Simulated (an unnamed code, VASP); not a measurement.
Two plane-wave programs on Ru

Contents of INCAR:

```
SYSTEM = Ru
  ALGO = Normal
  EDIFF = 1E-6
  ENCUT = 520
  GGA = CA
  ISIF = 2
  ISMEAR = -1
  ISPIN = 2
  LASPH = .True.
  LCHARG = .True.
  LELF = .True.
  LMAXMIX = 4
  LORBIT = 11
  LREAL = .False.
  LVHAR = .True.
  LWAVE = .False.
  MAGMOM = 1 1
  NBANDS = 25
  NELM = 150
  PREC = Accurate
  SIGMA = 0.05
```

File KPOINTS:

```
k-points
0
Gamma
  22 22 12
  0 0 0
```

POSCAR

```
Ru
1.0
    2.7474230313      0.0000000000      0.0000000000
   -1.3737115156      2.3793381401      0.0000000000
    0.0000000000      0.0000000000      4.3247320432
Ru
2
Direct
    0.3333333333      0.6666666667      0.2500000000
    0.6666666667      0.3333333333      0.7500000000
```

Input for the unnamed code:

```yaml
crystal:
  lattice:
    - [2.7474230314, 0.0, 0.0]
    - [-1.3737115157, 2.3793381402, 0.0]
    - [0.0, 0.0, 4.3247320444]
  atoms:
    - { symbol: Ru, position: [0.3333333333, 0.6666666667, 0.25], spin: 1.0 }
    - { symbol: Ru, position: [0.6666666667, 0.3333333333, 0.75], spin: 1.0 }
hamiltonian:
  xc: lda
  pseudopotentials:
    kind: paw
    paw:
      Ru: "pseudopotentials/Ru.paw"
basis:
  ecutwfc: 420
  fft_grid_basis: typed
kpoints:
  mp_grid: { grid: [22, 22, 12], shift: [0, 0, 0] }
magnetization:
  spin_polarized: true
scf:
  occupations: { method: fermi_dirac, width: 0.05 }
output:
  stress: true
```

Alike in both runs: task single point; functional LDA; k mesh 22 × 22 × 12; occupations fermi-dirac, width 0.05 eV; collinear spin.

```csv
,VASP,unnamed code
version,VASP 6.6.1,unnamed code
potentials or method,"VASP PAW LDA potentials, release 64 (Ru_pv)","plane waves (420 eV) with PAW, scalar-relativistic"
plane-wave cutoff (eV),520,420
valence electrons in the cell,28,32
```

The unnamed code gave:

```
pressure (GPa)                                                : -23.5
traceless stress, the component that is largest in VASP (GPa) : -0.33
net moment per atom (μB)                                      : 0.00
```

**Question.** Estimate VASP's values.

**Answer.** Pressure (GPa): -22.8; traceless stress, the component that is largest in VASP (GPa): -0.29; net moment per atom (μB): 0.00.

The unnamed code warns that its potentials were made for another functional, while VASP's fit it. LDA's correlation is that of Perdew and Zunger in VASP and of Perdew and Wang (1992) in the unnamed code. VASP's potentials hold 28 valence electrons a cell and the unnamed code's 32, so a difference there can come from the potentials and not from the codes. The unnamed code's warnings: seeded moment not kept.
